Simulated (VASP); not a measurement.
# Be12HCl in VASP: further runs

Be12HCl is run at these levels: r2SCAN; tasks: single point.

Program: VASP 6.6.1. These are calculated values, not measurements. Logs are shortened: lines on timing, memory, paths and dates and some standing lists are left out, and cuts for length are marked.

**1. The cell of the first run**

The cell holds a slab with vacuum, 14 atoms: a = 4.580 Å, b = 4.580 Å, c = 14.588 Å, α = 90.00°, β = 90.00°, γ = 60.00°.

**2. Single point, r2SCAN**

Input file POSCAR:

```
Be12HCl
1.0
    4.5800000000      0.0000000000      0.0000000000
    2.2900000000      3.9663960000      0.0000000000
    0.0000000000      0.0000000000     14.5884300000
Be Cl H
12 1 1
Direct
    0.0000000000      0.0000000000      0.0685474722
    0.5000000000      0.0000000000      0.0685474722
   -0.0000002521      0.5000005042      0.0685474722
    0.4999997479      0.5000005042      0.0685474722
   -0.1823400388      0.3370818244      0.1878817666
    0.3604192280      0.3513012821      0.1794778465
   -0.1881360188      0.8633026052      0.1952094914
    0.3414643785      0.8402590160      0.1860172753
   -0.0304627563     -0.0520875878      0.3303782518
    0.4048579334      0.0435155743      0.3170457685
   -0.0232262627      0.4989416085      0.3212203095
    0.4801493860      0.5018409660      0.2919573936
    0.6613956061      0.6924926306      0.5914824282
    0.4644200353      0.6051337285      0.5563312844
```

Input file INCAR.step1:

```
SYSTEM = Be12HCl
PREC = Accurate
ENCUT = 580
ISMEAR = -1
SIGMA = 0.1
LREAL = .False.
LASPH = .True.
NELM = 120
NBANDS = 29
GGA = PE
ALGO = Normal
EDIFF = 1E-5
LWAVE = .True.
LCHARG = .False.
GGA_COMPAT = .False.
NELMDL = -8
```

Input file INCAR.step2:

```
SYSTEM = Be12HCl
PREC = Accurate
ENCUT = 580
EDIFF = 1E-6
ISMEAR = -1
SIGMA = 0.1
LREAL = .False.
LASPH = .True.
NELM = 120
ALGO = Normal
ISIF = 2
LWAVE = .False.
LCHARG = .False.
METAGGA = R2SCAN
LMIXTAU = .True.
NBANDS = 29
ISTART = 1
GGA_COMPAT = .False.
```

Input file KPOINTS:

```
Automatic mesh
0
Gamma
  3 3 1
  0 0 0
```

Potentials or basis: VASP PAW PBE potentials, release 64 (Be, Cl, H).

Command:

```bash
$ cat potpaw_PBE.64/Be/POTCAR potpaw_PBE.64/Cl/POTCAR potpaw_PBE.64/H/POTCAR > POTCAR
$ cp INCAR.step1 INCAR
$ mpirun -np 1 vasp_std > vasp.out
$ cp INCAR.step2 INCAR
$ mpirun -np 1 vasp_std > vasp.out
```

OUTCAR:

```text
SYSTEM = Be12HCl
   PREC = Accurate
   ENCUT = 580
   EDIFF = 1E-6
   ISMEAR = -1
   LREAL = .False.
   LASPH = .True.
   NELM = 120
   ISIF = 2
   METAGGA = R2SCAN
   ISTART = 1

 ion  position               nearest neighbor table
   1  0.000  0.000  0.069-   8 2.18   5 2.20   7 2.26   4 2.29   3 2.29   2 2.29   2 2.29   4 2.29
                             3 2.29
   2  0.500  0.000  0.069-   8 2.13   6 2.14   7 2.23   4 2.29   3 2.29   1 2.29   1 2.29   3 2.29
                             4 2.29
   3  1.000  0.500  0.069-   6 2.16   5 2.22   1 2.29   2 2.29   4 2.29   4 2.29   1 2.29   2 2.29
                             7 2.34
   4  0.500  0.500  0.069-   6 1.98   5 2.15   8 2.18   2 2.29   1 2.29   3 2.29   3 2.29   2 2.29
                             1 2.29
   5  0.818  0.337  0.188-  12 2.02   6 2.07   4 2.15   7 2.19   1 2.20   3 2.22   8 2.25  11 2.32
                             8 2.34
   6  0.360  0.351  0.179-  12 1.96   4 1.98   5 2.07   2 2.14   3 2.16   7 2.17   8 2.20   8 2.39

   7  0.812  0.863  0.195-   6 2.17   5 2.19   9 2.20   8 2.21   2 2.23   1 2.26  11 2.34   3 2.34
                             8 2.38
   8  0.341  0.840  0.186-  12 2.05   2 2.13   4 2.18   1 2.18   6 2.20  10 2.21   7 2.21   5 2.25
                             5 2.34   7 2.38   6 2.39
   9  0.970  0.948  0.330-  11 2.04   7 2.20  10 2.25  12 2.28
  10  0.405  0.044  0.317-  11 2.03   8 2.21   9 2.25  12 2.32  12 2.36
  11  0.977  0.499  0.321-  10 2.03   9 2.04  12 2.31   5 2.32   7 2.34  12 2.35
  12  0.480  0.502  0.292-   6 1.96   5 2.02   8 2.05   9 2.28  11 2.31  10 2.32  11 2.35  10 2.36

  13  0.661  0.692  0.591-  14 1.26
  14  0.464  0.605  0.556-  13 1.26

  LATTYP: Found a hexagonal cell.
 ALAT       =     4.5799996975
 C/A-ratio  =     3.1852469353

  Lattice vectors:

 A1 = (  -2.2900000000,  -3.9663960000,   0.0000000000)
 A2 = (   4.5800000000,   0.0000000000,   0.0000000000)
 A3 = (   0.0000000000,   0.0000000000,  14.5884300000)

Analysis of symmetry for initial positions (statically):
=====================================================================
 Subroutine PRICEL returns:
 Original cell was already a primitive cell.

 Routine SETGRP: Setting up the symmetry group for a
 hexagonal supercell.

 Subroutine GETGRP returns: Found  1 space group operations
 (whereof  1 operations were pure point group operations)
 out of a pool of 24 trial point group operations.

The static configuration has the point symmetry C_1 .

Analysis of symmetry for dynamics (positions and initial velocities):
=====================================================================
 Subroutine PRICEL returns:
 Original cell was already a primitive cell.

 Routine SETGRP: Setting up the symmetry group for a
 hexagonal supercell.

 Subroutine GETGRP returns: Found  1 space group operations
 (whereof  1 operations were pure point group operations)
 out of a pool of 24 trial point group operations.

The dynamic configuration has the point symmetry C_1 .

 Subroutine INISYM returns: Found  1 space group operations
 (whereof  1 operations are pure point group operations),
 and found     1 'primitive' translations

----------------------------------------------------------------------------------------

                                     Primitive cell

  volume of cell :     265.0148

  direct lattice vectors                    reciprocal lattice vectors
     4.580000000  0.000000000  0.000000000     0.218340611 -0.126059022  0.000000000
     2.290000000  3.966396000  0.000000000     0.000000000  0.252118044  0.000000000
     0.000000000  0.000000000 14.588430000     0.000000000  0.000000000  0.068547472

  length of vectors
     4.580000000  4.579999697 14.588430000     0.252118027  0.252118044  0.068547472

  position of ions in fractional coordinates (direct lattice)
     0.000000000  0.000000000  0.068547472
     0.500000000  0.000000000  0.068547472
     0.999999748  0.500000504  0.068547472
     0.499999748  0.500000504  0.068547472
[... 29 lines left out ...]

 KPOINTS: Automatic mesh

Automatic generation of k-mesh.
 Grid dimensions read from file:
 generate k-points for:    3    3    1

 Generating k-lattice:

  Cartesian coordinates                     Fractional coordinates (reciprocal lattice)
     0.072780204 -0.042019674  0.000000000     0.333333333 -0.000000000  0.000000000
     0.000000000  0.084039348  0.000000000     0.000000000  0.333333333  0.000000000
     0.000000000  0.000000000  0.068547472     0.000000000  0.000000000  1.000000000

  Length of vectors
     0.084039342  0.084039348  0.068547472

  Shift w.r.t. Gamma in fractional coordinates (k-lattice)
     0.000000000  0.000000000  0.000000000

 Subroutine IBZKPT returns following result:
 ===========================================

 Found      5 irreducible k-points:

 Following reciprocal coordinates:
            Coordinates               Weight
  0.000000  0.000000  0.000000      1.000000
  0.333333  0.000000  0.000000      2.000000
  0.333333  0.333333  0.000000      2.000000
  0.000000  0.333333  0.000000      2.000000
 -0.333333  0.333333  0.000000      2.000000
   k-points           NKPTS =      5   k-points in BZ     NKDIM =      5   number of bands    NBANDS=     29
   number of dos      NEDOS =    301   number of ions     NIONS =     14
   total plane-waves  NPLWV = 155520
   dimension x,y,z NGX =    36 NGY =   36 NGZ =  120
   dimension x,y,z NGXF=    72 NGYF=   72 NGZF=  240
   ions per type =              12   1   1
   NGX,Y,Z   is equivalent  to a cutoff of  13.07, 13.07, 13.67 a.u.
   NGXF,Y,Z  is equivalent  to a cutoff of  26.13, 26.13, 27.35 a.u.
 SYSTEM =  Be12HCl
   PREC   = accura    normal or accurate (medium, high low for compatibility)
   ISTART =      1    job   : 0-new  1-cont  2-samecut
   ICHARG =      0    charge: 1-file 2-atom 10-const
   ISPIN  =      1    spin polarized calculation?
   LNONCOLLINEAR =      F non collinear calculations
   LSORBIT =      F    spin-orbit coupling
   LASPH  =      T    aspherical Exc in radial PAW
   ENCUT  =  580.0 eV  42.63 Ry    6.53 a.u.   8.99  8.99 28.65*2*pi/ulx,y,z
   NELM   =    120;   NELMIN=  2; NELMDL=  0     # of ELM steps
   EDIFF  = 0.1E-05   stopping-criterion for ELM
   LREAL  =      F    real-space projection
   EDIFFG = 0.1E-04   stopping-criterion for IOM
   NSW    =      0    number of steps for IOM
   IBRION =     -1    ionic relax: 0-MD 1-quasi-New 2-CG
   NFREE  =      0    steps in history (QN), initial steepest desc. (CG)
   ISIF   =      2    stress and relaxation
   ISYM   =      2    0-nonsym 1-usesym 2-fastsym
   POTIM  = 0.5000    time-step for ionic-motion
   TEBEG  =    0.0;   TEEND  =   0.0 temperature during run
   PSTRESS=    0.0 pullay stress
   NELECT =      32.0000    total number of electrons
   NUPDOWN=      -1.0000    fix difference up-down
   EMIN   =  10.00;   EMAX   =-10.00  energy-range for DOS
   EFERMI =   0.00;   METHOD = LEGACY
   ISMEAR =    -1;   SIGMA  =   0.10  broadening in eV -4-tet -1-fermi 0-gaus
   EFERMI_NEDOS =   21; number of points for ismear=-14 and -15
   IALGO  =     38    algorithm
   IMIX   =      4    mixing-type and parameters
     AMIX     =   0.40;   BMIX     =  1.00
     AMIX_MAG =   1.60;   BMIX_MAG =  1.00
  volume/ion in A,a.u.               =      18.93       127.74
  Fermi-wavevector in a.u.,A,eV,Ry     =   0.809161  1.529092  8.908293  0.654741
  Thomas-Fermi vector in A             =   1.918100
   LORBIT       =      0    0 simple, 1 ext, 2 COOP (PROOUT), +10 PAW based schemes
   METAGGA = R2SCAN    functional components
   LHFCALC =     F    Hartree Fock is set to
   AEXX    =    0.0000 exact exchange contribution
   IVDW    =     0    specifies the selected vdW correction
   LEPSILON=     F    determine dielectric tensor
   LRPA    =     F    only Hartree local field effects (RPA)
 non-spin polarized calculation
  energy-cutoff  :      580.00
  volume of cell :      265.01
 maximum number of plane-waves:      8457
   NGX = 17   NGY = 17   NGZ = 57

 number of electron      32.0000000 magnetization

 Free energy of the ion-electron system (eV)
  ---------------------------------------------------
  ext. energy  EPLUGINS =         0.00000000
  ---------------------------------------------------
  free energy    TOTEN  =       -56.97066593 eV

  energy without entropy =      -56.86201898  energy(sigma->0) =      -56.91634246

 E-fermi :  -0.1793     XC(G=0):  -6.5679

 val. band max:       -0.4017787809   @ k =   0.3333   0.3333   0.0000
 cond. band min:      -0.1215913145   @ k =   0.0000   0.3333   0.0000
 fundamental gap:      0.2801874665
 Fermi energy:        -0.1792859197

 k-point     1 :       0.0000    0.0000    0.0000
  band No.  band energies     occupation
      1     -17.2997      2.00000
      2     -10.6759      2.00000
      3      -8.2508      2.00000
      4      -7.1789      2.00000
      5      -4.5440      2.00000
      6      -4.1722      2.00000
[... 144 lines left out ...]
     27       6.7837      0.00000
     28       7.5035      0.00000
 [bands above 28 left out]

------------------------ aborting loop because EDIFF is reached ----------------------------------------

  FORCE on cell =-STRESS in cart. coord.  units (eV):
  Direction    XX          YY          ZZ          XY          YZ          ZX
  --------------------------------------------------------------------------------------
  -------------------------------------------------------------------------------------
  Total       -6.1881529     -8.0873350      5.1936252      3.5646382      0.7381160      2.8550786
  in kB      -37.4111891    -48.8929127     31.3986575     21.5504299      4.4623653     17.2607056
  external PRESSURE =     -18.3018148 kB  Pullay stress =       0.0000000 kB

 VOLUME and BASIS-vectors are now :
 -----------------------------------------------------------------------------
  energy-cutoff  :      580.00
  volume of cell :      265.01
      direct lattice vectors                 reciprocal lattice vectors
     4.580000000  0.000000000  0.000000000     0.218340611 -0.126059022  0.000000000
     2.290000000  3.966396000  0.000000000     0.000000000  0.252118044  0.000000000
     0.000000000  0.000000000 14.588430000     0.000000000  0.000000000  0.068547472

 POSITION                                       TOTAL-FORCE (eV/Angst)
 -----------------------------------------------------------------------------------
      0.00000      0.00000      1.00000        -0.269020     -0.023059     -0.177565
      2.29000      0.00000      1.00000         0.192662     -0.089681     -0.552756
      5.72500      1.98320      1.00000        -0.191869      0.279728     -0.356575
      3.43500      1.98320      1.00000         0.335158      0.276137     -1.126999
      4.51680      1.33700      2.74090         1.252441     -0.113221      0.184228
      2.45520      1.39340      2.61830        -2.083564     -0.508337      0.673812
      5.69530      3.42420      2.84780         0.088455     -0.714016      0.080643
      3.48810      3.33280      2.71370        -0.482114      0.281200      0.032832
      6.61120      3.75980      4.81970         1.022504      1.655914     -0.456067
      1.95390      0.17260      4.62520         1.304578     -1.257426     -0.179239
      5.61620      1.97900      4.68610        -0.760466      0.185917     -0.360820
      3.34830      1.99050      4.25920        -0.410083      0.029543      2.258943
      4.61500      2.74670      8.62880         0.399443      0.139123      0.198306
      3.51280      2.40020      8.11600        -0.398125     -0.141824     -0.218744
 -----------------------------------------------------------------------------------
    total drift:                                0.000050      0.001138      0.000949

  FREE ENERGIE OF THE ION-ELECTRON SYSTEM (eV)
  ---------------------------------------------------
  free  energy   TOTEN  =       -56.9706659275 eV

  energy  without entropy=      -56.8620189835  energy(sigma->0) =      -56.91634246
```

Run time: 4.8 min. Hardware: 1 thread of Intel Xeon (Emerald Rapids), shared host; peak memory 0.43 GiB.

What came out:

```
Free energy            : -56.9707 eV
Largest force          : 2.296 eV/Å
Band gap on the k mesh : zero (bands 16 and 17 overlap by 1.93 eV)
```

Forces on the atoms (eV/Å):
```
Be  -0.269 -0.023 -0.178
Be   0.193 -0.090 -0.553
Be  -0.192  0.280 -0.357
Be   0.335  0.276 -1.127
Be   1.252 -0.113  0.184
Be  -2.084 -0.508  0.674
Be   0.088 -0.714  0.081
Be  -0.482  0.281  0.033
Be   1.023  1.656 -0.456
Be   1.305 -1.257 -0.179
Be  -0.760  0.186 -0.361
Be  -0.410  0.030  2.259
Cl   0.399  0.139  0.198
H   -0.398 -0.142 -0.219
```

Caveat: the k points lie up to 0.53 Å⁻¹ apart, too coarse for converged energies and pressures of a metal; the atoms stand as in a frame of molecular dynamics; there is no dipole correction, which matters where the two faces differ; the PAW data sets were made with another functional, which shifts forces and pressure a little.

[end of part 1 of 2]

The gap in the log of VASP goes by the Fermi energy; the results here count the filled bands.